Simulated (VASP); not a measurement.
Set up this calculation in VASP 6.6.1, as the native input.

| Quantity | Value |
| --- | --- |
| Task | single point |
| Functional | PBE |
| Potentials or basis | VASP PAW PBE potentials, release 64 (Ru_pv, C, B) |
| Cutoff | 600 eV |
| k mesh | 7 × 7 × 11 |
| Occupations | fermi-dirac, width 0.1 eV |
| Spin | no spin polarisation |
| Dipole correction | no |
| Further INCAR settings | ALGO = Normal; EDIFF = 1e-06; NBANDS = 35 |

The structure of B2Ru3C lies in POSCAR:

```
B2Ru3C
1.0
    2.7342158861      4.7358008335      0.0000000000
   -2.7342158861      4.7358008335      0.0000000000
    0.0000000000      0.0000000000      2.8614190479
Ru C B
3 1 2
Direct
    0.5000000000      0.5000000000      0.5000000000
    0.5000000000      0.0000000000      0.5000000000
    0.0000000000      0.5000000000      0.5000000000
    0.0000000000      0.0000000000      0.0000000000
    0.3333333333      0.3333333333      0.0000000000
    0.6666666667      0.6666666667      0.0000000000
```

The input as run:

INCAR

```
SYSTEM = B2Ru3C
PREC = Accurate ; ENCUT = 600
EDIFF = 1E-6 ; ISMEAR = -1
SIGMA = 0.1 ; LREAL = .False.
LASPH = .True. ; NELM = 120
ALGO = Normal ; ISIF = 2
LWAVE = .False. ; LCHARG = .False.
GGA = PE ; NBANDS = 35
GGA_COMPAT = .False.
```

KPOINTS

```
regular mesh
0
Gamma
  7 7 11
  0 0 0
```

Potentials or basis: VASP PAW PBE potentials, release 64 (Ru_pv, C, B).

Command:

```sh
$ cat potpaw_PBE.64/Ru_pv/POTCAR potpaw_PBE.64/C/POTCAR potpaw_PBE.64/B/POTCAR > POTCAR
$ mpirun -np 1 vasp_std > vasp.out
```

Results of the run:

```json
{"Pressure": "-0.1 GPa", "Band gap on the k mesh": "zero (bands 26 and 27 overlap by 0.88 eV)"}
```

Wall time 2.1 min on 1 thread of Intel Xeon 8481C (shared host), peak memory 0.31 GiB.
